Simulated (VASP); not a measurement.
# CdSe (Pm-3n) in VASP: notebook

Runs on CdSe. Level: PBE. Tasks: single point.

Everything below comes from runs of VASP 6.6.1. Logs are shortened: lines on timing, memory, paths and dates and some standing lists are left out, and cuts for length are marked.

**1. The cell of the first run**

It takes space group Pm-3n (No. 223, cubic). The conventional cell has a = 7.617 Å, b = 7.617 Å, c = 7.617 Å, α = 90.00°, β = 90.00°, γ = 90.00°. Cd (site symmetry -4m2) has 4 Se at 2.69 Å within 3.6 Å. Within 3.6 Å of Se (site symmetry -4m2) lie 4 Cd at 2.69 Å.

**2. Single point, PBE**

INCAR reads:

```
PREC = Accurate
ENCUT = 500
EDIFF = 1E-6
ISMEAR = 0
SIGMA = 0.1
LREAL = F
LASPH = T
NELM = 120
ALGO = Normal
ISIF = 2
LWAVE = F
LCHARG = T
GGA = PE
LELF = T
LVHAR = T
NBANDS = 66
GGA_COMPAT = F
```

KPOINTS reads:

```
Automatic mesh
0
Gamma
  2 2 2
```

POSCAR reads:

```
CdSe
1.0
    7.6165852965      0.0000000000      0.0000000000
    0.0000000000      7.6165852965      0.0000000000
    0.0000000000      0.0000000000      7.6165852965
Cd Se
6 6
Direct
    0.5000000000      0.0000000000      0.7500000000
    0.7500000000      0.5000000000      0.0000000000
    1.0000000000      0.7500000000      0.5000000000
    0.5000000000      0.0000000000      0.2500000000
    0.2500000000      0.5000000000      0.0000000000
    0.0000000000      0.2500000000      0.5000000000
    1.0000000000      0.5000000000      0.7500000000
    0.7500000000      0.0000000000      0.5000000000
    0.5000000000      0.7500000000      0.0000000000
    1.0000000000      0.5000000000      0.2500000000
    0.2500000000      0.0000000000      0.5000000000
    0.5000000000      0.2500000000      0.0000000000
```

Potentials or basis: VASP PAW PBE potentials, release 64 (Cd, Se).

Command:

```console
$ cat potpaw_PBE.64/Cd/POTCAR potpaw_PBE.64/Se/POTCAR > POTCAR
$ mpirun -np 1 vasp_std > vasp.out
```

OUTCAR:

```text
PREC = Accurate
   ENCUT = 500
   EDIFF = 1E-6
   ISMEAR = 0
   LREAL = F
   LASPH = T
   NELM = 120
   ISIF = 2
   GGA = PE

 ion  position               nearest neighbor table
   1  0.500  0.000  0.750-   8 2.69   9 2.69  11 2.69  12 2.69
   2  0.750  0.500  0.000-   7 2.69   9 2.69  10 2.69  12 2.69
   3  0.000  0.750  0.500-   7 2.69   8 2.69  10 2.69  11 2.69
   4  0.500  0.000  0.250-   8 2.69   9 2.69  11 2.69  12 2.69
   5  0.250  0.500  0.000-   7 2.69   9 2.69  10 2.69  12 2.69
   6  0.000  0.250  0.500-   7 2.69   8 2.69  10 2.69  11 2.69
   7  0.000  0.500  0.750-   2 2.69   3 2.69   5 2.69   6 2.69
   8  0.750  0.000  0.500-   1 2.69   3 2.69   4 2.69   6 2.69
   9  0.500  0.750  0.000-   1 2.69   2 2.69   4 2.69   5 2.69
  10  0.000  0.500  0.250-   2 2.69   3 2.69   5 2.69   6 2.69
  11  0.250  0.000  0.500-   1 2.69   3 2.69   4 2.69   6 2.69
  12  0.500  0.250  0.000-   1 2.69   2 2.69   4 2.69   5 2.69

  LATTYP: Found a simple cubic cell.
 ALAT       =     7.6165852965

  Lattice vectors:

 A1 = (   7.6165852965,   0.0000000000,   0.0000000000)
 A2 = (   0.0000000000,   7.6165852965,   0.0000000000)
 A3 = (   0.0000000000,   0.0000000000,   7.6165852965)

Analysis of symmetry for initial positions (statically):
=====================================================================
 Subroutine PRICEL returns:
 Original cell was already a primitive cell.

 Routine SETGRP: Setting up the symmetry group for a
 simple cubic supercell.

 Subroutine GETGRP returns: Found 48 space group operations
 (whereof 24 operations were pure point group operations)
 out of a pool of 48 trial point group operations.

The static configuration has the point symmetry T_h .
 The point group associated with its full space group is O_h .

Analysis of symmetry for dynamics (positions and initial velocities):
=====================================================================
 Subroutine PRICEL returns:
 Original cell was already a primitive cell.

 Routine SETGRP: Setting up the symmetry group for a
 simple cubic supercell.

 Subroutine GETGRP returns: Found 48 space group operations
 (whereof 24 operations were pure point group operations)
 out of a pool of 48 trial point group operations.

The dynamic configuration has the point symmetry T_h .
 The point group associated with its full space group is O_h .

 Subroutine INISYM returns: Found 48 space group operations
 (whereof 24 operations are pure point group operations),
 and found     1 'primitive' translations

----------------------------------------------------------------------------------------

                                     Primitive cell

  volume of cell :     441.8562

  direct lattice vectors                    reciprocal lattice vectors
     7.616585297  0.000000000  0.000000000     0.131292431  0.000000000  0.000000000
     0.000000000  7.616585297  0.000000000     0.000000000  0.131292431  0.000000000
     0.000000000  0.000000000  7.616585297     0.000000000  0.000000000  0.131292431

  length of vectors
     7.616585297  7.616585297  7.616585297     0.131292431  0.131292431  0.131292431

  position of ions in fractional coordinates (direct lattice)
     0.500000000  0.000000000  0.750000000
     0.750000000  0.500000000  0.000000000
     0.000000000  0.750000000  0.500000000
     0.500000000  0.000000000  0.250000000
     0.250000000  0.500000000  0.000000000
     0.000000000  0.250000000  0.500000000
     0.000000000  0.500000000  0.750000000
     0.750000000  0.000000000  0.500000000
     0.500000000  0.750000000  0.000000000
     0.000000000  0.500000000  0.250000000
     0.250000000  0.000000000  0.500000000
     0.500000000  0.250000000  0.000000000

  ion indices of the primitive-cell ions
   primitive index   ion index
                 1           1
                 2           2
                 3           3
                 4           4
                 5           5
                 6           6
                 7           7
                 8           8
                 9           9
                10          10
                11          11
                12          12

----------------------------------------------------------------------------------------

 KPOINTS: Automatic mesh

Automatic generation of k-mesh.
 Grid dimensions read from file:
 generate k-points for:    2    2    2

 Generating k-lattice:

  Cartesian coordinates                     Fractional coordinates (reciprocal lattice)
     0.065646216  0.000000000  0.000000000     0.500000000  0.000000000  0.000000000
     0.000000000  0.065646216  0.000000000     0.000000000  0.500000000  0.000000000
     0.000000000  0.000000000  0.065646216     0.000000000  0.000000000  0.500000000

  Length of vectors
     0.065646216  0.065646216  0.065646216

  Shift w.r.t. Gamma in fractional coordinates (k-lattice)
     0.000000000  0.000000000  0.000000000

 Subroutine IBZKPT returns following result:
 ===========================================

 Found      4 irreducible k-points:

 Following reciprocal coordinates:
            Coordinates               Weight
  0.000000  0.000000  0.000000      1.000000
  0.500000  0.000000  0.000000      3.000000
  0.500000  0.500000  0.000000      3.000000
  0.500000  0.500000  0.500000      1.000000
   k-points           NKPTS =      4   k-points in BZ     NKDIM =      4   number of bands    NBANDS=     66
   number of dos      NEDOS =    301   number of ions     NIONS =     12
   total plane-waves  NPLWV = 175616
   dimension x,y,z NGX =    56 NGY =   56 NGZ =   56
   dimension x,y,z NGXF=   112 NGYF=  112 NGZF=  112
   ions per type =               6   6
   NGX,Y,Z   is equivalent  to a cutoff of  12.22, 12.22, 12.22 a.u.
   NGXF,Y,Z  is equivalent  to a cutoff of  24.45, 24.45, 24.45 a.u.
 SYSTEM =  unknown system
   PREC   = accura    normal or accurate (medium, high low for compatibility)
   ISTART =      0    job   : 0-new  1-cont  2-samecut
   ICHARG =      2    charge: 1-file 2-atom 10-const
   ISPIN  =      1    spin polarized calculation?
   LNONCOLLINEAR =      F non collinear calculations
   LSORBIT =      F    spin-orbit coupling
   LASPH  =      T    aspherical Exc in radial PAW
   ENCUT  =  500.0 eV  36.75 Ry    6.06 a.u.  13.89 13.89 13.89*2*pi/ulx,y,z
   NELM   =    120;   NELMIN=  2; NELMDL= -5     # of ELM steps
   EDIFF  = 0.1E-05   stopping-criterion for ELM
   LREAL  =      F    real-space projection
   EDIFFG = 0.1E-04   stopping-criterion for IOM
   NSW    =      0    number of steps for IOM
   IBRION =     -1    ionic relax: 0-MD 1-quasi-New 2-CG
   NFREE  =      0    steps in history (QN), initial steepest desc. (CG)
   ISIF   =      2    stress and relaxation
   ISYM   =      2    0-nonsym 1-usesym 2-fastsym
   POTIM  = 0.5000    time-step for ionic-motion
   TEBEG  =    0.0;   TEEND  =   0.0 temperature during run
   PSTRESS=    0.0 pullay stress
   NELECT =     108.0000    total number of electrons
   NUPDOWN=      -1.0000    fix difference up-down
   EMIN   =  10.00;   EMAX   =-10.00  energy-range for DOS
   EFERMI =   0.00;   METHOD = LEGACY
   ISMEAR =     0;   SIGMA  =   0.10  broadening in eV -4-tet -1-fermi 0-gaus
   EFERMI_NEDOS =   21; number of points for ismear=-14 and -15
   IALGO  =     38    algorithm
   IMIX   =      4    mixing-type and parameters
     AMIX     =   0.40;   BMIX     =  1.00
     AMIX_MAG =   1.60;   BMIX_MAG =  1.00
  volume/ion in A,a.u.               =      36.82       248.48
  Fermi-wavevector in a.u.,A,eV,Ry     =   1.023582  1.934289 14.255084  1.047719
  Thomas-Fermi vector in A             =   2.157323
   LORBIT       =      0    0 simple, 1 ext, 2 COOP (PROOUT), +10 PAW based schemes
   GGA     = PE    functional components
   LHFCALC =     F    Hartree Fock is set to
   AEXX    =    0.0000 exact exchange contribution
   IVDW    =     0    specifies the selected vdW correction
   LEPSILON=     F    determine dielectric tensor
   LRPA    =     F    only Hartree local field effects (RPA)
 non-spin polarized calculation
 Gauss-broadening in eV      SIGMA  =   0.10
  energy-cutoff  :      500.00
  volume of cell :      441.86
 maximum number of plane-waves:     11296
 NGX is ok and might be reduce to    56

 number of electron     107.9999969 magnetization

 Free energy of the ion-electron system (eV)
  ---------------------------------------------------
  ext. energy  EPLUGINS =         0.00000000
  ---------------------------------------------------
  free energy    TOTEN  =       -31.85892247 eV

  energy without entropy =      -31.85892117  energy(sigma->0) =      -31.85892182

 E-fermi :  -0.1828     XC(G=0):  -7.3846

 val. band max:       -0.5047445972   @ k =   0.0000   0.0000   0.0000
 cond. band min:       0.1224136695   @ k =   0.0000   0.0000   0.0000
 fundamental gap:      0.6271582668
 Fermi energy:        -0.1827967523

 k-point     1 :       0.0000    0.0000    0.0000
  band No.  band energies     occupation
      1     -12.8242      2.00000
      2     -12.5490      2.00000
      3     -12.5490      2.00000
      4     -12.3194      2.00000
      5     -12.3194      2.00000
      6     -12.3194      2.00000
[... 58 lines left out ...]
     65       5.2009      0.00000
     66       5.2011      0.00000

 k-point     2 :       0.5000    0.0000    0.0000
  band No.  band energies     occupation
      1     -12.6869      2.00000
      2     -12.6869      2.00000
      3     -12.4393      2.00000
      4     -12.4393      2.00000
      5     -12.3190      2.00000
      6     -12.3190      2.00000
[... 58 lines left out ...]
     65       4.9801      0.00000
     66       4.9801      0.00000

 k-point     3 :       0.5000    0.5000    0.0000
  band No.  band energies     occupation
      1     -12.6410      2.00000
      2     -12.5844      2.00000
      3     -12.4857      2.00000
      4     -12.4857      2.00000
      5     -12.3859      2.00000
      6     -12.3187      2.00000
[... 58 lines left out ...]
     65       4.9680      0.00000
     66       5.3431      0.00000

 k-point     4 :       0.5000    0.5000    0.5000
  band No.  band energies     occupation
      1     -12.4854      2.00000
      2     -12.4854      2.00000
      3     -12.4854      2.00000
      4     -12.4854      2.00000
      5     -12.4854      2.00000
      6     -12.4854      2.00000
[... 58 lines left out ...]
     65       4.2316      0.00000
     66       4.2316      0.00000

------------------------ aborting loop because EDIFF is reached ----------------------------------------

  FORCE on cell =-STRESS in cart. coord.  units (eV):
  Direction    XX          YY          ZZ          XY          YZ          ZX
  --------------------------------------------------------------------------------------
  -------------------------------------------------------------------------------------
  Total        0.6904618      0.6904618      0.6904618      0.0000000      0.0000000      0.0000000
  in kB        2.5036252      2.5036252      2.5036252      0.0000000      0.0000000      0.0000000
  external PRESSURE =       2.5036252 kB  Pullay stress =       0.0000000 kB

 VOLUME and BASIS-vectors are now :
 -----------------------------------------------------------------------------
  energy-cutoff  :      500.00
  volume of cell :      441.86
      direct lattice vectors                 reciprocal lattice vectors
     7.616585297  0.000000000  0.000000000     0.131292431  0.000000000  0.000000000
     0.000000000  7.616585297  0.000000000     0.000000000  0.131292431  0.000000000
     0.000000000  0.000000000  7.616585297     0.000000000  0.000000000  0.131292431

 POSITION                                       TOTAL-FORCE (eV/Angst)
 -----------------------------------------------------------------------------------
      3.80829      0.00000      5.71244         0.000000      0.000000      0.000000
      5.71244      3.80829      0.00000        -0.000000     -0.000000     -0.000000
      0.00000      5.71244      3.80829         0.000000     -0.000000     -0.000000
      3.80829      0.00000      1.90415        -0.000000     -0.000000     -0.000000
      1.90415      3.80829      0.00000         0.000000      0.000000      0.000000
      0.00000      1.90415      3.80829         0.000000     -0.000000     -0.000000
      0.00000      3.80829      5.71244        -0.000000     -0.000000      0.000000
      5.71244      0.00000      3.80829         0.000000     -0.000000      0.000000
      3.80829      5.71244      0.00000        -0.000000      0.000000      0.000000
      0.00000      3.80829      1.90415        -0.000000     -0.000000      0.000000
      1.90415      0.00000      3.80829        -0.000000      0.000000     -0.000000
      3.80829      1.90415      0.00000         0.000000     -0.000000      0.000000
 -----------------------------------------------------------------------------------
    total drift:                                0.000000     -0.000000      0.000000

  FREE ENERGIE OF THE ION-ELECTRON SYSTEM (eV)
  ---------------------------------------------------
  free  energy   TOTEN  =       -31.8589224714 eV

  energy  without entropy=      -31.8589211697  energy(sigma->0) =      -31.85892182
```

Run time: 3.1 min. Hardware: 1 thread of Oxide Virtual Turin-like, shared host; peak memory 0.41 GiB.

Results:

| Item | Value |
| --- | --- |
| Free energy | -31.8589 eV |
| Pressure | 0.3 GPa |
| Band gap on the k mesh | 0.63 eV |

Levels at points of the mesh, in eV from the valence-band top:
| k point | band 50 | band 51 | band 52 | band 53 | band 54 | band 55 | band 56 | band 57 | band 58 | band 59 |
| --- | --- | --- | --- | --- | --- | --- | --- | --- | --- | --- |
| (0.00, 0.00, 0.00) | -1.10 | -1.10 | 0.00 | 0.00 | 0.00 | 0.63 | 2.77 | 2.77 | 2.77 | 3.21 |
| (0.50, 0.00, 0.00) | -1.24 | -0.64 | -0.64 | -0.14 | -0.14 | 2.25 | 2.25 | 2.96 | 2.96 | 3.52 |
| (0.50, 0.50, 0.00) | -0.95 | -0.75 | -0.75 | -0.72 | -0.18 | 2.61 | 2.97 | 3.14 | 3.14 | 3.95 |
| (0.50, 0.50, 0.50) | -1.39 | -0.96 | -0.96 | -0.96 | -0.96 | 3.72 | 3.72 | 3.72 | 3.72 | 3.72 |

Caveat: semilocal functionals underestimate gaps, and a narrow one can read as zero.

[end of part 1 of 2]
